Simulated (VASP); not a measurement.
# Rh (Fm-3m) in VASP: further runs

Runs on Rh. Level: PBEsol. Tasks: relaxation of cell and atoms, single point.

Everything below comes from runs of VASP 6.6.1. Logs are shortened: lines on timing, memory, paths and dates and some standing lists are left out, and cuts for length are marked.

## (1) The cell of the first run

The structure is cubic, space group Fm-3m (No. 225). Conventional cell: a = 3.780 Å, b = 3.780 Å, c = 3.780 Å, α = 90.00°, β = 90.00°, γ = 90.00°. Within 3.5 Å of Rh (site symmetry m-3m) lie 12 Rh at 2.67 Å.

## (2) Relaxation of cell and atoms, PBEsol

File INCAR:

```
PREC = Accurate
ENCUT = 500
EDIFF = 1E-7
ISMEAR = 0
SIGMA = 0.1
LREAL = F
LASPH = T
NELM = 120
ALGO = Normal
ISIF = 3
LWAVE = F
LCHARG = F
GGA = PS
IBRION = 2
NSW = 100
EDIFFG = -0.002
GGA_COMPAT = F
NELMIN = 4
```

File KPOINTS:

```
regular mesh
0
Gamma
  18 18 18
```

File POSCAR:

```
Rh
1.0
    0.0000000000      1.8900000000      1.8900000000
    1.8900000000      0.0000000000      1.8900000000
    1.8900000000      1.8900000000      0.0000000000
Rh
1
Direct
    0.0000000000      0.0000000000      0.0000000000
```

Potentials or basis: VASP PAW PBE potentials, release 64 (Rh_pv).

Command:

```sh
cat potpaw_PBE.64/Rh_pv/POTCAR > POTCAR
mpirun -np 1 vasp_std > vasp.out
```

OUTCAR:

```text
PREC = Accurate
   ENCUT = 500
   EDIFF = 1E-7
   ISMEAR = 0
   LREAL = F
   LASPH = T
   NELM = 120
   ISIF = 3
   GGA = PS
   IBRION = 2
   NSW = 100
   EDIFFG = -0.002
   NELMIN = 4

 ion  position               nearest neighbor table
   1  0.000  0.000  0.000-

  LATTYP: Found a face centered cubic cell.
 ALAT       =     3.7800000000

  Lattice vectors:

 A1 = (   0.0000000000,   1.8900000000,   1.8900000000)
 A2 = (   1.8900000000,   0.0000000000,   1.8900000000)
 A3 = (   1.8900000000,   1.8900000000,   0.0000000000)

Analysis of symmetry for initial positions (statically):
=====================================================================
 Subroutine PRICEL returns:
 Original cell was already a primitive cell.

 Routine SETGRP: Setting up the symmetry group for a
 face centered cubic supercell.

 Subroutine GETGRP returns: Found 48 space group operations
 (whereof 48 operations were pure point group operations)
 out of a pool of 48 trial point group operations.

The static configuration has the point symmetry O_h .

Analysis of symmetry for dynamics (positions and initial velocities):
=====================================================================
 Subroutine PRICEL returns:
 Original cell was already a primitive cell.

 Routine SETGRP: Setting up the symmetry group for a
 face centered cubic supercell.

 Subroutine GETGRP returns: Found 48 space group operations
 (whereof 48 operations were pure point group operations)
 out of a pool of 48 trial point group operations.

The dynamic configuration has the point symmetry O_h .

 Subroutine INISYM returns: Found 48 space group operations
 (whereof 48 operations are pure point group operations),
 and found     1 'primitive' translations

----------------------------------------------------------------------------------------

                                     Primitive cell

  volume of cell :      13.5025

  direct lattice vectors                    reciprocal lattice vectors
     0.000000000  1.890000000  1.890000000    -0.264550265  0.264550265  0.264550265
     1.890000000  0.000000000  1.890000000     0.264550265 -0.264550265  0.264550265
     1.890000000  1.890000000  0.000000000     0.264550265  0.264550265 -0.264550265

  length of vectors
     2.672863633  2.672863633  2.672863633     0.458214499  0.458214499  0.458214499

  position of ions in fractional coordinates (direct lattice)
     0.000000000  0.000000000  0.000000000

  ion indices of the primitive-cell ions
   primitive index   ion index
                 1           1

----------------------------------------------------------------------------------------

 KPOINTS: regular mesh

Automatic generation of k-mesh.
 Grid dimensions read from file:
 generate k-points for:   18   18   18

 Generating k-lattice:

  Cartesian coordinates                     Fractional coordinates (reciprocal lattice)
    -0.014697237  0.014697237  0.014697237     0.055555556  0.000000000  0.000000000
     0.014697237 -0.014697237  0.014697237     0.000000000  0.055555556  0.000000000
     0.014697237  0.014697237 -0.014697237     0.000000000  0.000000000  0.055555556

  Length of vectors
     0.025456361  0.025456361  0.025456361

  Shift w.r.t. Gamma in fractional coordinates (k-lattice)
     0.000000000  0.000000000  0.000000000

 Subroutine IBZKPT returns following result:
 ===========================================

 Found    195 irreducible k-points:

 Following reciprocal coordinates:
            Coordinates               Weight
  0.000000  0.000000  0.000000      1.000000
  0.055556  0.000000  0.000000      8.000000
  0.111111  0.000000  0.000000      8.000000
  0.166667  0.000000  0.000000      8.000000
  0.222222  0.000000  0.000000      8.000000
  0.277778  0.000000  0.000000      8.000000
[... 16 lines left out ...]
 -0.277778  0.055556  0.000000     24.000000
 -0.222222  0.055556  0.000000     24.000000
 [... further k-points ...]
   k-points           NKPTS =    195   k-points in BZ     NKDIM =    195   number of bands    NBANDS=     11
   number of dos      NEDOS =    301   number of ions     NIONS =      1
   total plane-waves  NPLWV =   8000
   dimension x,y,z NGX =    20 NGY =   20 NGZ =   20
   dimension x,y,z NGXF=    40 NGYF=   40 NGZF=   40
   ions per type =               1
   NGX,Y,Z   is equivalent  to a cutoff of  12.44, 12.44, 12.44 a.u.
   NGXF,Y,Z  is equivalent  to a cutoff of  24.88, 24.88, 24.88 a.u.
 SYSTEM =  unknown system
   PREC   = accura    normal or accurate (medium, high low for compatibility)
   ISTART =      0    job   : 0-new  1-cont  2-samecut
   ICHARG =      2    charge: 1-file 2-atom 10-const
   ISPIN  =      1    spin polarized calculation?
   LNONCOLLINEAR =      F non collinear calculations
   LSORBIT =      F    spin-orbit coupling
   LASPH  =      T    aspherical Exc in radial PAW
   ENCUT  =  500.0 eV  36.75 Ry    6.06 a.u.   4.87  4.87  4.87*2*pi/ulx,y,z
   NELM   =    120;   NELMIN=  4; NELMDL= -5     # of ELM steps
   EDIFF  = 0.1E-06   stopping-criterion for ELM
   LREAL  =      F    real-space projection
   EDIFFG = -.2E-02   stopping-criterion for IOM
   NSW    =    100    number of steps for IOM
   IBRION =      2    ionic relax: 0-MD 1-quasi-New 2-CG
   NFREE  =      1    steps in history (QN), initial steepest desc. (CG)
   ISIF   =      3    stress and relaxation
   ISYM   =      2    0-nonsym 1-usesym 2-fastsym
   POTIM  = 0.5000    time-step for ionic-motion
   TEBEG  =    0.0;   TEEND  =   0.0 temperature during run
   PSTRESS=    0.0 pullay stress
   NELECT =      15.0000    total number of electrons
   NUPDOWN=      -1.0000    fix difference up-down
   EMIN   =  10.00;   EMAX   =-10.00  energy-range for DOS
   EFERMI =   0.00;   METHOD = LEGACY
   ISMEAR =     0;   SIGMA  =   0.10  broadening in eV -4-tet -1-fermi 0-gaus
   EFERMI_NEDOS =   21; number of points for ismear=-14 and -15
   IALGO  =     38    algorithm
   IMIX   =      4    mixing-type and parameters
     AMIX     =   0.40;   BMIX     =  1.00
     AMIX_MAG =   1.60;   BMIX_MAG =  1.00
  volume/ion in A,a.u.               =      13.50        91.12
  Fermi-wavevector in a.u.,A,eV,Ry     =   1.695509  3.204048 39.113361  2.874751
  Thomas-Fermi vector in A             =   2.776540
   LORBIT       =      0    0 simple, 1 ext, 2 COOP (PROOUT), +10 PAW based schemes
   GGA     = PS    functional components
   LHFCALC =     F    Hartree Fock is set to
   AEXX    =    0.0000 exact exchange contribution
   IVDW    =     0    specifies the selected vdW correction
   LEPSILON=     F    determine dielectric tensor
   LRPA    =     F    only Hartree local field effects (RPA)
 conjugate gradient relaxation of ions
 non-spin polarized calculation
 Gauss-broadening in eV      SIGMA  =   0.10
  energy-cutoff  :      500.00
  volume of cell :       13.50
 maximum number of plane-waves:       351
   NGX =  9   NGY =  9   NGZ =  9

--------------------------------------- Ionic step        1  -------------------------------------------

 number of electron      15.0000006 magnetization

 Free energy of the ion-electron system (eV)
  ---------------------------------------------------
  ext. energy  EPLUGINS =         0.00000000
  ---------------------------------------------------
  free energy    TOTEN  =        -8.14113463 eV

  energy without entropy =       -8.13454527  energy(sigma->0) =       -8.13783995

------------------------ aborting loop because EDIFF is reached ----------------------------------------

  FORCE on cell =-STRESS in cart. coord.  units (eV):
  Direction    XX          YY          ZZ          XY          YZ          ZX
  --------------------------------------------------------------------------------------
  -------------------------------------------------------------------------------------
  Total       -0.0027739     -0.0027739     -0.0027739      0.0000000      0.0000000      0.0000000
  in kB       -0.3291475     -0.3291475     -0.3291475      0.0000000      0.0000000      0.0000000
  external PRESSURE =      -0.3291475 kB  Pullay stress =       0.0000000 kB

 VOLUME and BASIS-vectors are now :
 -----------------------------------------------------------------------------
  energy-cutoff  :      500.00
  volume of cell :       13.50
      direct lattice vectors                 reciprocal lattice vectors
     0.000000000  1.890000000  1.890000000    -0.264550265  0.264550265  0.264550265
     1.890000000  0.000000000  1.890000000     0.264550265 -0.264550265  0.264550265
     1.890000000  1.890000000  0.000000000     0.264550265  0.264550265 -0.264550265
[... 36 lines left out ...]
 POSITION                                       TOTAL-FORCE (eV/Angst)
 -----------------------------------------------------------------------------------
      0.00000      0.00000      0.00000        -0.000000     -0.000000     -0.000000
 -----------------------------------------------------------------------------------
    total drift:                                0.000000     -0.000000      0.000000

  FREE ENERGIE OF THE ION-ELECTRON SYSTEM (eV)
  ---------------------------------------------------
  free  energy   TOTEN  =        -8.1411335390 eV

  energy  without entropy=       -8.1345487109  energy(sigma->0) =       -8.13784112

--------------------------------------- Ionic step        3  -------------------------------------------

 number of electron      15.0000006 magnetization

 Free energy of the ion-electron system (eV)
  ---------------------------------------------------
  ext. energy  EPLUGINS =         0.00000000
  ---------------------------------------------------
  free energy    TOTEN  =        -8.14113466 eV

  energy without entropy =       -8.13454645  energy(sigma->0) =       -8.13784055

 E-fermi :  12.0990     XC(G=0): -14.3363

 val. band max:       12.0922639485   @ k =   0.5000   0.2222   0.1111
 cond. band min:      12.1018761110   @ k =   0.5000   0.3889   0.0556
 fundamental gap:      0.0096121625
 Fermi energy:        12.0989941164

 k-point     1 :       0.0000    0.0000    0.0000
  band No.  band energies     occupation
      1     -34.2792      2.00000
      2     -34.2792      2.00000
      3     -34.2792      2.00000
      4       3.9021      2.00000
      5       8.9049      2.00000
      6       8.9049      2.00000
      7       8.9049      2.00000
      8      11.0780      2.00000
      9      11.0780      2.00000
     10      28.0113      0.00000
     11      32.3953      0.00000

 k-point     2 :       0.0556    0.0000    0.0000
  band No.  band energies     occupation
      1     -34.3038      2.00000
      2     -34.2825      2.00000
      3     -34.2825      2.00000
      4       4.0292      2.00000
      5       8.8470      2.00000
      6       8.9553      2.00000
      7       8.9553      2.00000
      8      11.0490      2.00000
      9      11.0490      2.00000
     10      28.2001      0.00000
     11      32.3922      0.00000
[... 295 lines left out ...]
 k-point    24 :      -0.2222    0.0556    0.0000
  band No.  band energies     occupation
      1     -34.6583      2.00000
      2     -34.3563      2.00000
      3     -34.3222      2.00000
      4       5.7636      2.00000
      5       8.5444      2.00000
      6       9.3099      2.00000
      7       9.3648      2.00000
      8      10.8704      2.00000
      9      11.5757      2.00000
     10      27.6241      0.00000
     11      29.8139      0.00000

 [... further k-points ...]

------------------------ aborting loop because EDIFF is reached ----------------------------------------

  FORCE on cell =-STRESS in cart. coord.  units (eV):
  Direction    XX          YY          ZZ          XY          YZ          ZX
  --------------------------------------------------------------------------------------
  -------------------------------------------------------------------------------------
  Total        0.0008084      0.0008084      0.0008084      0.0000000      0.0000000     -0.0000000
  in kB        0.0959332      0.0959332      0.0959332      0.0000000      0.0000000     -0.0000000
  external PRESSURE =       0.0959332 kB  Pullay stress =       0.0000000 kB

 VOLUME and BASIS-vectors are now :
 -----------------------------------------------------------------------------
  energy-cutoff  :      500.00
  volume of cell :       13.50
      direct lattice vectors                 reciprocal lattice vectors
     0.000000000  1.889935736  1.889935736    -0.264559260  0.264559260  0.264559260
     1.889935736  0.000000000  1.889935736     0.264559260 -0.264559260  0.264559260
     1.889935736  1.889935736  0.000000000     0.264559260  0.264559260 -0.264559260

 POSITION                                       TOTAL-FORCE (eV/Angst)
 -----------------------------------------------------------------------------------
      0.00000      0.00000      0.00000         0.000000      0.000000     -0.000000
 -----------------------------------------------------------------------------------
    total drift:                                0.000000      0.000000      0.000000

  FREE ENERGIE OF THE ION-ELECTRON SYSTEM (eV)
  ---------------------------------------------------
  free  energy   TOTEN  =        -8.1411346565 eV

  energy  without entropy=       -8.1345464497  energy(sigma->0) =       -8.13784055

 reached required accuracy - stopping structural energy minimisation
```

It took 34 s on 1 thread of Intel Xeon 8481C, shared host; peak memory 0.15 GiB.

What came out:

```yaml
Free_energy: -8.1411 eV
Relaxed_volume: 13.50 Å³/atom
Relaxed_cell: a = 2.673 Å, b = 2.673 Å, c = 2.673 Å, α = 60.00°, β = 60.00°, γ = 60.00°
Space_group_after_relaxing_to_0.1_Å: Fm-3m (No. 225)
Energy_gained_by_relaxing: 0.0 meV/atom
Ionic_steps: 3
Pressure_after_relaxing: 0.0 GPa
Band_gap_on_the_k_mesh: zero (an odd number of electrons rules out a gap without spin polarisation)
```

Final structure:
```
Rh
1.0
     0.00000    1.88994    1.88994
     1.88994    0.00000    1.88994
     1.88994    1.88994    0.00000
Rh
1
Direct
  0.00000 0.00000 0.00000
```

Caveat: the PAW data sets were made with another functional, which shifts forces and pressure a little.

(Continued in part 2 of 2.)

The gap in the log of VASP goes by the Fermi energy; the results here count the filled bands.